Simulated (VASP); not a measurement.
Here is a VASP 6.6.1 calculation.

The input INCAR:

```
SYSTEM = ReP
PREC = Accurate ; ENCUT = 600
EDIFF = 1E-6 ; ISMEAR = 0
SIGMA = 0.05 ; LREAL = .False.
LASPH = .True. ; NELM = 120
ALGO = Normal ; ISIF = 2
LWAVE = .False. ; LCHARG = .False.
GGA = PE ; NBANDS = 13
GGA_COMPAT = .False.
```

KPOINTS

```
Automatic mesh
0
Gamma
  12 12 12
  0 0 0
```

POSCAR

```
ReP
1.0
    0.0000000000      2.4579799456      2.4579799456
    2.4579799456      0.0000000000      2.4579799456
    2.4579799456      2.4579799456      0.0000000000
Re P
1 1
Direct
    0.5000000000      0.5000000000      0.5000000000
    0.0000000000      0.0000000000      0.0000000000
```

Potentials or basis: VASP PAW PBE potentials, release 64 (Re, P).

Run with:

```sh
$ cat potpaw_PBE.64/Re/POTCAR potpaw_PBE.64/P/POTCAR > POTCAR
$ mpirun -np 1 vasp_std > vasp.out
```

Problem. Estimate the pressure.

Solution. 0.9 GPa.

Problem. What does it give for the band gap on the k mesh?

Solution. Zero (bands 6 and 7 overlap by 0.80 eV).

Caveat: spin-orbit coupling is left out, which moves the levels of the heavy elements.

Timing: the PBE single point behind this (2 atoms in its input) took 61 s of wall time on one MPI rank of Intel Xeon 8259CL. The host was shared with other jobs.
